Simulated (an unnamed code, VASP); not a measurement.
# GaAs: VASP beside the unnamed code

The input INCAR:

```
PREC = Accurate ; ENCUT = 510
EDIFF = 1E-6 ; ISMEAR = -1
SIGMA = 0.02 ; LREAL = F
LASPH = T ; NELM = 120
ALGO = Normal ; ISIF = 2
LWAVE = F ; LCHARG = T
GGA = PE ; LELF = T
LVHAR = T ; NBANDS = 21
GGA_COMPAT = F
```

KPOINTS

```
Automatic mesh
0
Gamma
  8 8 8
```

Contents of POSCAR:

```
GaAs
1.0
    0.0548412017      2.8312645952      2.8312645952
    2.8312645952      0.0548412017      2.8312645952
    2.8312645952      2.8312645952      0.0548412017
Ga As
1 1
Direct
    0.0013142805      0.0013142805      0.0013142805
    0.2486857195      0.2486857195      0.2486857195
```

Input for the unnamed code:

```yaml
crystal:
  lattice:
    - [0.0548412017, 2.8312645952, 2.8312645952]
    - [2.8312645952, 0.0548412017, 2.8312645952]
    - [2.8312645952, 2.8312645952, 0.0548412017]
  atoms:
    - { symbol: Ga, position: [0.0013142805, 0.0013142805, 0.0013142805] }
    - { symbol: As, position: [0.2486857195, 0.2486857195, 0.2486857195] }
kpoints:
  mp_grid: { grid: [8, 8, 8] }
  band_path:
    path:
      - [0.0, 0.0, 0.0]
      - [-0.5, -0.5, 0.0]
      - [-0.375, -0.375, 0.25]
      - [-0.375, 0.0, 0.375]
      - [0.0, 0.0, 0.5]
      - [-0.5, -0.25, 0.25]
    npoints: 1
hamiltonian:
  xc: pbe
scf:
  occupations: { method: fermi_dirac, width: 0.02 }
  n_extra_bands: 4
output:
  forces: true
  stress: true
  eigenvalues: true
```

Change from the starting cell: epitaxial_111 strain -2.0%.

Alike in both runs: task single point; functional PBE; k mesh 8 × 8 × 8; occupations fermi-dirac, width 0.02 eV; no spin polarisation.

|  | VASP | unnamed code |
| --- | --- | --- |
| version | VASP 6.6.1 | unnamed code |
| potentials or method | VASP PAW PBE potentials, release 64 (Ga_d, As_d) | plane waves, PAW |
| plane-wave cutoff (eV) | 510 | 420 |
| valence electrons in the cell | 28 | 28 |

VASP gave:

- pressure (GPa): 5.2
- traceless stress, the component that is largest in VASP (GPa): -1.18
- rms of the force components (eV/Å): 0.015

Question: What did the unnamed code give for the same quantities?

Answer: Pressure (GPa): 5.3; traceless stress, the component that is largest in VASP (GPa): -1.18; rms of the force components (eV/Å): 0.015.

Atom by atom the forces differ by 0.001 eV/Å (rms over components).

Time and hardware:

|  | VASP | unnamed code |
| --- | --- | --- |
| wall time | not given | 2 s |
| run on | 1 core | 2 threads |
| processor | AMD EPYC 9R45 (Zen 5) | AMD EPYC 7R13 (Zen 3) |
| launch command | `mpirun -np 1 vasp_std > vasp.out` | `dft run input.yaml --threads 2 --pin off --max-ram 29491MiB --backend cpu --events-out ev --progress --plain --runs-dir out` |

Each run was timed once on a shared host, so it is rough. A time includes anything else that the run computed. The unnamed code was a development build.
